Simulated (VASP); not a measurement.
# Si (Ibca) in VASP: notebook, part 2 of 2

VASP 6.6.1. Earlier steps stand in the parts before.

**3. Single point, LDA (strain -0.030 along x and y, +0.000 along z)**

The input, INCAR:

```
ALGO = Fast
EDIFF = 1E-7
ENCUT = 520
ISIF = 2
ISMEAR = 0
LASPH = True
LCHARG = False
LREAL = False
LWAVE = False
NBANDS = 26
NELM = 80
PREC = Accurate
SIGMA = 0.15
```

The input, KPOINTS:

```
k-points
0
Gamma
  8 8 8
```

The input, POSCAR:

```
Si
1.0
   -3.1851837070      3.1851837070      3.2836945433
    3.1851837070     -3.1851837070      3.2836945433
    3.1851837070      3.1851837070     -3.2836945433
Si
8
Direct
    0.2044837085      0.2044837085      0.2044837085
    0.5000000000      0.0000000000      0.2955162915
    0.2955162915      0.5000000000      0.0000000000
    0.0000000000      0.2955162915      0.5000000000
    0.7955162915      0.7955162915      0.7955162915
    0.5000000000      0.0000000000      0.7044837085
    0.7044837085      0.5000000000      0.0000000000
    0.0000000000      0.7044837085      0.5000000000
```

Potentials or basis: VASP PAW LDA potentials, release 64 (Si).

Command:

```console
> cat potpaw_LDA.64/Si/POTCAR > POTCAR
> mpirun -np 1 vasp_std > vasp.out
```

OUTCAR:

```text
EDIFF = 1E-7
   ENCUT = 520
   ISIF = 2
   ISMEAR = 0
   LASPH = True
   LREAL = False
   NELM = 80
   PREC = Accurate

 ion  position               nearest neighbor table
   1  0.204  0.204  0.204-   5 2.28   2 2.29   4 2.31   3 2.34
   2  0.500  0.000  0.296-   6 2.28   1 2.29   3 2.31   4 2.34
   3  0.296  0.500  0.000-   7 2.28   4 2.29   2 2.31   1 2.34
   4  0.000  0.296  0.500-   8 2.28   3 2.29   1 2.31   2 2.34
   5  0.796  0.796  0.796-   1 2.28   6 2.29   8 2.31   7 2.34
   6  0.500  0.000  0.704-   2 2.28   5 2.29   7 2.31   8 2.34
   7  0.704  0.500  0.000-   3 2.28   8 2.29   6 2.31   5 2.34
   8  0.000  0.704  0.500-   4 2.28   7 2.29   5 2.31   6 2.34

  LATTYP: Found a body centered tetragonal cell.
 ALAT       =     6.3703674140
 C/A-ratio  =     1.0309278351

  Lattice vectors:

 A1 = (  -3.1851837070,   3.1851837070,   3.2836945433)
 A2 = (   3.1851837070,  -3.1851837070,   3.2836945433)
 A3 = (   3.1851837070,   3.1851837070,  -3.2836945433)

Analysis of symmetry for initial positions (statically):
=====================================================================
[... 196 lines left out ...]
  band No.  band energies     occupation
      1      -5.2609      2.00000
      2      -0.4068      2.00000
      3      -0.2036      2.00000
      4      -0.1376      2.00000
      5       0.0857      2.00000
      6       1.3071      2.00000
[... 685 lines left out ...]
     25      12.6963      0.00000
     26      12.8428      0.00000

 [... further k-points ...]

------------------------ aborting loop because EDIFF is reached ----------------------------------------

  FORCE on cell =-STRESS in cart. coord.  units (eV):
  Direction    XX          YY          ZZ          XY          YZ          ZX
  --------------------------------------------------------------------------------------
  -------------------------------------------------------------------------------------
  Total        7.5699673      7.5894172      3.2353779     -0.0000000      0.0000000      0.0000000
  in kB       91.0149783     91.2488280     38.8994875     -0.0000000      0.0000000      0.0000000
  external PRESSURE =      73.7210980 kB  Pullay stress =       0.0000000 kB

 VOLUME and BASIS-vectors are now :
 -----------------------------------------------------------------------------
  energy-cutoff  :      520.00
  volume of cell :      133.26
      direct lattice vectors                 reciprocal lattice vectors
    -3.185183707  3.185183707  3.283694543     0.000000000  0.156976817  0.152267513
     3.185183707 -3.185183707  3.283694543     0.156976817  0.000000000  0.152267513
     3.185183707  3.185183707 -3.283694543     0.156976817  0.156976817  0.000000000

 POSITION                                       TOTAL-FORCE (eV/Angst)
 -----------------------------------------------------------------------------------
      0.65132      0.65132      0.67146         0.264302     -0.039798      0.306965
     -0.65132      2.53387      0.67146        -0.264302      0.039798      0.306965
      0.65132     -0.65132      2.61223         0.264302      0.039798     -0.306965
      2.53387      0.65132     -0.67146        -0.264302     -0.039798     -0.306965
      2.53387      2.53387      2.61223        -0.264302      0.039798     -0.306965
      0.65132      3.83650     -0.67146         0.264302     -0.039798     -0.306965
     -0.65132      0.65132      3.95516        -0.264302     -0.039798      0.306965
      3.83650     -0.65132      0.67146         0.264302      0.039798      0.306965
 -----------------------------------------------------------------------------------
    total drift:                               -0.000000     -0.000000     -0.000000

  FREE ENERGIE OF THE ION-ELECTRON SYSTEM (eV)
  ---------------------------------------------------
  free  energy   TOTEN  =       -46.4796328152 eV

  energy  without entropy=      -46.4680538041  energy(sigma->0) =      -46.47384331
```

OSZICAR:

```text
N       E                     dE             d eps       ncg     rms          rms(c)
DAV:   1     0.576891409602E+02    0.57689E+02   -0.12375E+04  4940   0.104E+03
DAV:   2    -0.424947407082E+02   -0.10018E+03   -0.92005E+02  6120   0.149E+02
DAV:   3    -0.474425605161E+02   -0.49478E+01   -0.48250E+01  6610   0.298E+01
DAV:   4    -0.475184998742E+02   -0.75939E-01   -0.75693E-01  6170   0.460E+00
DAV:   5    -0.475197964678E+02   -0.12966E-02   -0.12953E-02  6538   0.554E-01    0.109E+01
RMM:   6    -0.467276910121E+02    0.79211E+00   -0.49918E-01  4992   0.238E+00    0.645E+00
RMM:   7    -0.464869393174E+02    0.24075E+00   -0.71289E-01  5296   0.289E+00    0.908E-01
RMM:   8    -0.464789913546E+02    0.79480E-02   -0.82161E-02  5339   0.142E+00    0.218E-01
RMM:   9    -0.464794578703E+02   -0.46652E-03   -0.18179E-02  6076   0.613E-01    0.197E-01
RMM:  10    -0.464797347588E+02   -0.27689E-03   -0.35321E-03  5997   0.314E-01    0.212E-01
RMM:  11    -0.464797139218E+02    0.20837E-04   -0.73742E-04  5961   0.148E-01    0.307E-01
RMM:  12    -0.464798191971E+02   -0.10528E-03   -0.86716E-04  5513   0.120E-01    0.438E-01
RMM:  13    -0.464796691042E+02    0.15009E-03   -0.94353E-05  5494   0.457E-02    0.153E-01
RMM:  14    -0.464796625599E+02    0.65444E-05   -0.12203E-05  5919   0.175E-02    0.135E-01
RMM:  15    -0.464796489578E+02    0.13602E-04   -0.50866E-06  5667   0.101E-02    0.123E-01
RMM:  16    -0.464796324949E+02    0.16463E-04   -0.23367E-05  6233   0.192E-02    0.257E-02
RMM:  17    -0.464796327753E+02   -0.28042E-06   -0.20238E-06  5957   0.740E-03    0.228E-02
RMM:  18    -0.464796328152E+02   -0.39826E-07   -0.34687E-07  4902   0.318E-03
   1 F= -.46479633E+02 E0= -.46473843E+02  d E =-.115790E-01
```

Run time: 3.9 min. Hardware: 1 thread of Oxide Virtual Turin-like, shared host; peak memory 0.31 GiB.

What came out:

```
Free energy            : -46.4796 eV
Pressure               : 7.4 GPa
Largest force          : 0.407 eV/Å
Band gap on the k mesh : zero (bands 16 and 17 overlap by 0.33 eV)
```

Forces on the atoms (eV/Å):
```
Si   0.264 -0.040  0.307
Si  -0.264  0.040  0.307
Si   0.264  0.040 -0.307
Si  -0.264 -0.040 -0.307
Si  -0.264  0.040 -0.307
Si   0.264 -0.040 -0.307
Si  -0.264 -0.040  0.307
Si   0.264  0.040  0.307
```

Stress tensor (GPa, compression positive):
```
9.10 0.00 0.00
0.00 9.12 0.00
0.00 0.00 3.89
```

Levels at points of the mesh, in eV from the Fermi level:
| k point | band 13 | band 14 | band 15 | band 16 | band 17 | band 18 | band 19 | band 20 |
| --- | --- | --- | --- | --- | --- | --- | --- | --- |
| (0.00, 0.00, 0.00) | -4.39 | -1.69 | -1.36 | -0.71 | 1.32 | 1.97 | 2.02 | 3.77 |
| (0.50, 0.00, 0.00) | -2.17 | -2.17 | -1.21 | -1.21 | 0.18 | 0.18 | 2.21 | 2.21 |
| (0.00, 0.50, 0.00) | -2.25 | -2.25 | -1.41 | -1.41 | 0.47 | 0.47 | 2.13 | 2.13 |
| (0.50, 0.50, 0.00) | -2.19 | -2.19 | -1.44 | -1.44 | 0.36 | 0.36 | 1.97 | 1.97 |
| (0.50, 0.50, 0.50) | -2.73 | -0.62 | 0.15 | 0.31 | 0.47 | 2.76 | 2.83 | 2.94 |

Caveat: the cell differs from its parent crystal (strain -0.030 along x and y, +0.000 along z); the stress differs along the axes, from 4 to 9 GPa; semilocal functionals underestimate gaps, and a narrow one can read as zero.
